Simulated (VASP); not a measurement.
# La2O3 in VASP: notebook

The runs below take La2O3 through single point, with PBEsol.

Program: VASP 6.6.1. These are calculated values, not measurements. Logs are shortened: lines on timing, memory, paths and dates and some standing lists are left out, and cuts for length are marked.

## 1. The cell of the first run

The typed cell holds 5 atoms: a = 6.091 Å, b = 6.091 Å, c = 3.223 Å, α = 90.00°, β = 90.00°, γ = 120.00°.

## 2. Single point, PBEsol

Contents of INCAR:

```
PREC = Accurate ; ENCUT = 520
EDIFF = 1E-6 ; ISMEAR = 0
SIGMA = 0.01 ; LREAL = False
LASPH = True ; NELM = 80
ALGO = Normal ; ISIF = 2
LWAVE = False ; LCHARG = True
GGA = PS ; LELF = True
LVHAR = True ; NBANDS = 28
```

Contents of KPOINTS:

```
Automatic mesh
0
Gamma
  3 3 6
```

Contents of POSCAR:

```
La2O3
1.0
    6.0906922280      0.0000000000      0.0000000000
   -3.0453461140      5.2746941961      0.0000000000
    0.0000000000      0.0000000000      3.2233881484
La O
2 3
Direct
    0.3333333333      0.6666666667      0.5000000000
    0.6666666667      0.3333333333      0.5000000000
    0.4997433697      0.4997433697      0.0000000000
    0.0000000000      0.5002566303      0.0000000000
    0.5002566303      0.0000000000      0.0000000000
```

Potentials or basis: VASP PAW PBE potentials, release 64 (La, O).

On the command line:

```console
$ cat potpaw_PBE.64/La/POTCAR potpaw_PBE.64/O/POTCAR > POTCAR
$ mpirun -np 1 vasp_std > vasp.out
```

OUTCAR:

```text
PREC = Accurate
   ENCUT = 520
   EDIFF = 1E-6
   ISMEAR = 0
   LREAL = False
   LASPH = True
   NELM = 80
   ISIF = 2
   GGA = PS

 ion  position               nearest neighbor table
   1  0.333  0.667  0.500-   4 2.39   4 2.39   5 2.39   5 2.39   3 2.39   3 2.39   2 3.52   2 3.52
                             2 3.52
   2  0.667  0.333  0.500-   4 2.39   4 2.39   5 2.39   5 2.39   3 2.39   3 2.39   1 3.52   1 3.52
                             1 3.52
   3  0.500  0.500  0.000-   2 2.39   2 2.39   1 2.39   1 2.39
   4  0.000  0.500  0.000-   1 2.39   1 2.39   2 2.39   2 2.39
   5  0.500  0.000  0.000-   2 2.39   2 2.39   1 2.39   1 2.39

  LATTYP: Found a hexagonal cell.
 ALAT       =     6.0906922280
 C/A-ratio  =     0.5292318225

  Lattice vectors:

 A1 = (   6.0906922280,   0.0000000000,   0.0000000000)
 A2 = (  -3.0453461140,   5.2746941961,   0.0000000000)
 A3 = (   0.0000000000,   0.0000000000,   3.2233881484)

Analysis of symmetry for initial positions (statically):
=====================================================================
 Subroutine PRICEL returns:
 Original cell was already a primitive cell.

 Routine SETGRP: Setting up the symmetry group for a
 hexagonal supercell.

 Subroutine GETGRP returns: Found 12 space group operations
 (whereof 12 operations were pure point group operations)
 out of a pool of 24 trial point group operations.

The static configuration has the point symmetry D_3h.

Analysis of symmetry for dynamics (positions and initial velocities):
=====================================================================
 Subroutine PRICEL returns:
 Original cell was already a primitive cell.

 Routine SETGRP: Setting up the symmetry group for a
 hexagonal supercell.

 Subroutine GETGRP returns: Found 12 space group operations
 (whereof 12 operations were pure point group operations)
 out of a pool of 24 trial point group operations.

The dynamic configuration has the point symmetry D_3h.

 Subroutine INISYM returns: Found 12 space group operations
 (whereof 12 operations are pure point group operations),
 and found     1 'primitive' translations

----------------------------------------------------------------------------------------

                                     Primitive cell

  volume of cell :     103.5563

  direct lattice vectors                    reciprocal lattice vectors
     6.090692228  0.000000000  0.000000000     0.164184950  0.094792225  0.000000000
    -3.045346114  5.274694196  0.000000000     0.000000000  0.189584450  0.000000000
[... 81 lines left out ...]
   NSW    =      0    number of steps for IOM
   IBRION =     -1    ionic relax: 0-MD 1-quasi-New 2-CG
   NFREE  =      0    steps in history (QN), initial steepest desc. (CG)
   ISIF   =      2    stress and relaxation
   ISYM   =      2    0-nonsym 1-usesym 2-fastsym
   POTIM  = 0.5000    time-step for ionic-motion
   TEBEG  =    0.0;   TEEND  =   0.0 temperature during run
   PSTRESS=    0.0 pullay stress
   NELECT =      40.0000    total number of electrons
   NUPDOWN=      -1.0000    fix difference up-down
   EMIN   =  10.00;   EMAX   =-10.00  energy-range for DOS
   EFERMI =   0.00;   METHOD = LEGACY
   ISMEAR =     0;   SIGMA  =   0.01  broadening in eV -4-tet -1-fermi 0-gaus
   EFERMI_NEDOS =   21; number of points for ismear=-14 and -15
   IALGO  =     38    algorithm
   IMIX   =      4    mixing-type and parameters
     AMIX     =   0.40;   BMIX     =  1.00
     AMIX_MAG =   1.60;   BMIX_MAG =  1.00
  volume/ion in A,a.u.               =      20.71       139.77
  Fermi-wavevector in a.u.,A,eV,Ry     =   1.192255  2.253036 19.340315  1.421473
  Thomas-Fermi vector in A             =   2.328298
   LORBIT       =      0    0 simple, 1 ext, 2 COOP (PROOUT), +10 PAW based schemes
   GGA     = PS    functional components
   LHFCALC =     F    Hartree Fock is set to
   AEXX    =    0.0000 exact exchange contribution
   IVDW    =     0    specifies the selected vdW correction
   LEPSILON=     F    determine dielectric tensor
   LRPA    =     F    only Hartree local field effects (RPA)
 non-spin polarized calculation
 Gauss-broadening in eV      SIGMA  =   0.01
  energy-cutoff  :      520.00
  volume of cell :      103.56
 maximum number of plane-waves:      2800
 NGX is ok and might be reduce to    48

 number of electron      39.9999998 magnetization

 Free energy of the ion-electron system (eV)
  ---------------------------------------------------
  ext. energy  EPLUGINS =         0.00000000
  ---------------------------------------------------
  free energy    TOTEN  =       -42.27092736 eV

  energy without entropy =      -42.27092736  energy(sigma->0) =      -42.27092736

 E-fermi :   4.3417     XC(G=0):  -8.8172

 val. band max:        4.2800533744   @ k =   0.0000   0.0000   0.5000
 cond. band min:       5.2750539669   @ k =   0.0000   0.0000   0.0000
 fundamental gap:      0.9950005925
 Fermi energy:         4.3417063354

 k-point     1 :       0.0000    0.0000    0.0000
  band No.  band energies     occupation
      1     -26.3644      2.00000
      2     -26.0327      2.00000
      3     -13.9113      2.00000
      4     -13.9113      2.00000
      5     -11.9570      2.00000
      6      -9.8701      2.00000
[... 361 lines left out ...]
     27       9.1370      0.00000
     28       9.1401      0.00000

------------------------ aborting loop because EDIFF is reached ----------------------------------------

  FORCE on cell =-STRESS in cart. coord.  units (eV):
  Direction    XX          YY          ZZ          XY          YZ          ZX
  --------------------------------------------------------------------------------------
  -------------------------------------------------------------------------------------
  Total        5.0686539      5.0686539      5.0357362      0.0000000     -0.0000000      0.0000000
  in kB       78.4199701     78.4199701     77.9106831      0.0000000     -0.0000000      0.0000000
  external PRESSURE =      78.2502078 kB  Pullay stress =       0.0000000 kB

 VOLUME and BASIS-vectors are now :
 -----------------------------------------------------------------------------
  energy-cutoff  :      520.00
  volume of cell :      103.56
      direct lattice vectors                 reciprocal lattice vectors
     6.090692228  0.000000000  0.000000000     0.164184950  0.094792225  0.000000000
    -3.045346114  5.274694196  0.000000000     0.000000000  0.189584450  0.000000000
     0.000000000  0.000000000  3.223388148     0.000000000  0.000000000  0.310232573

 POSITION                                       TOTAL-FORCE (eV/Angst)
 -----------------------------------------------------------------------------------
     -0.00000      3.51646      1.61169         0.000000      0.000000      0.000000
      3.04535      1.75823      1.61169         0.000000      0.000000      0.000000
      1.52189      2.63599      0.00000         0.000253      0.000438      0.000000
     -1.52345      2.63870      0.00000         0.000253     -0.000438      0.000000
      3.04691      0.00000      0.00000        -0.000506      0.000000      0.000000
 -----------------------------------------------------------------------------------
    total drift:                                0.000000      0.000000     -0.000000

  FREE ENERGIE OF THE ION-ELECTRON SYSTEM (eV)
  ---------------------------------------------------
  free  energy   TOTEN  =       -42.2709273639 eV

  energy  without entropy=      -42.2709273639  energy(sigma->0) =      -42.27092736
```

OSZICAR:

```text
N       E                     dE             d eps       ncg     rms          rms(c)
DAV:   1     0.540161814245E+03    0.54016E+03   -0.16069E+04   696   0.212E+03
DAV:   2     0.100756773347E+03   -0.43941E+03   -0.41768E+03   928   0.348E+02
DAV:   3    -0.305293450917E+02   -0.13129E+03   -0.12619E+03  1056   0.228E+02
DAV:   4    -0.479941625606E+02   -0.17465E+02   -0.17253E+02  1152   0.763E+01
DAV:   5    -0.492153249868E+02   -0.12212E+01   -0.12201E+01  1172   0.233E+01    0.151E+01
DAV:   6    -0.429299409470E+02    0.62854E+01   -0.51215E+01  1064   0.388E+01    0.797E+00
DAV:   7    -0.425805585199E+02    0.34938E+00   -0.53502E+00  1320   0.214E+01    0.379E+00
DAV:   8    -0.422756294637E+02    0.30493E+00   -0.10722E+00  1216   0.887E+00    0.116E+00
DAV:   9    -0.422471790000E+02    0.28450E-01   -0.25915E-01  1224   0.378E+00    0.421E-01
DAV:  10    -0.422643906922E+02   -0.17212E-01   -0.23735E-02  1176   0.126E+00    0.155E-01
DAV:  11    -0.422693689385E+02   -0.49782E-02   -0.47752E-03   984   0.359E-01    0.124E-01
DAV:  12    -0.422707849491E+02   -0.14160E-02   -0.26885E-03   984   0.410E-01    0.352E-02
DAV:  13    -0.422709024601E+02   -0.11751E-03   -0.75023E-04  1160   0.173E-01    0.293E-02
DAV:  14    -0.422709182193E+02   -0.15759E-04   -0.13315E-04  1144   0.807E-02    0.805E-03
DAV:  15    -0.422709271869E+02   -0.89676E-05   -0.26119E-05  1096   0.389E-02    0.719E-03
DAV:  16    -0.422709269540E+02    0.23289E-06   -0.15924E-05  1160   0.240E-02    0.290E-03
DAV:  17    -0.422709273639E+02   -0.40983E-06   -0.40280E-06  1040   0.151E-02
   1 F= -.42270927E+02 E0= -.42270927E+02  d E =-.324427E-20
```

Wall time 24 s (1 thread of Intel Xeon 6975P-C (Granite Rapids), shared host); peak memory 0.24 GiB.

Results:

| Quantity | Value |
| --- | --- |
| Free energy | -42.2709 eV |
| Pressure | 7.8 GPa |
| Band gap on the k mesh | 0.99 eV (least direct gap 1.77 eV) |

Levels at points of the mesh, in eV from the valence-band top:
```csv
k point,band 17,band 18,band 19,band 20,band 21,band 22,band 23,band 24
"(0.00, 0.00, 0.00)",-1.38,-1.38,-1.22,-0.77,1.00,3.24,3.88,3.88
"(0.00, 0.00, 0.50)",-1.75,-1.75,-0.79,0.00,4.20,4.20,4.22,4.37
```

Caveat: the cell stands under pressure; the PAW data sets were made with another functional, which shifts forces and pressure a little; spin-orbit coupling is left out, which moves the levels of the heavy elements. A k mesh can miss the band edges.

## 3. Single point, PBEsol

This run uses another cell than the first one, of 21.08 Å³/atom.

Contents of INCAR:

```
SYSTEM = La2O3
  ALGO = Normal
  EDIFF = 1E-6
  ENCUT = 520
  GGA = PS
  ISIF = 2
  ISMEAR = 0
  LASPH = .True.
  LCHARG = .False.
  LREAL = .False.
  LWAVE = .False.
  NBANDS = 28
  NELM = 100
  PREC = Accurate
  SIGMA = 0.01
```

Contents of KPOINTS:

```
k-points
0
Gamma
  3 3 6
  0 0 0
```

Contents of POSCAR:

```
La2O3
1.0
    6.1398968939      0.0000000000      0.0000000000
   -3.0699484470      5.3173066867      0.0000000000
    0.0000000000      0.0000000000      3.2284132246
La O
2 3
Direct
    0.3333333333      0.6666666667      0.5000000000
    0.6666666667      0.3333333333      0.5000000000
    0.4999666879      0.4999666879      0.0000000000
    0.0000000000      0.5000333121      0.0000000000
    0.5000333121      0.0000000000      0.0000000000
```

Potentials or basis: VASP PAW PBE potentials, release 64 (La, O).

On the command line:

```console
$ cat potpaw_PBE.64/La/POTCAR potpaw_PBE.64/O/POTCAR > POTCAR
$ mpirun -np 1 vasp_std > vasp.out
```

Wall time 22 s (1 thread of Intel Xeon 6975P-C (Granite Rapids), shared host); peak memory 0.24 GiB.

It converged, with:

```
Free energy            : -42.3509 eV
Pressure               : 5.8 GPa
Band gap on the k mesh : 1.09 eV (least direct gap 1.81 eV)
```

Levels at points of the mesh, in eV from the valence-band top:
| k point | band 18 | band 19 | band 20 | band 21 | band 22 | band 23 |
| --- | --- | --- | --- | --- | --- | --- |
| (0.00, 0.00, 0.00) | -1.31 | -1.14 | -0.72 | 1.09 | 3.29 | 3.91 |
| (0.00, 0.00, 0.50) | -1.65 | -0.71 | 0.00 | 4.26 | 4.26 | 4.27 |

Caveat: the cell stands under pressure; the PAW data sets were made with another functional, which shifts forces and pressure a little; spin-orbit coupling is left out, which moves the levels of the heavy elements. A k mesh can miss the band edges.

(Continued in part 2 of 2.)
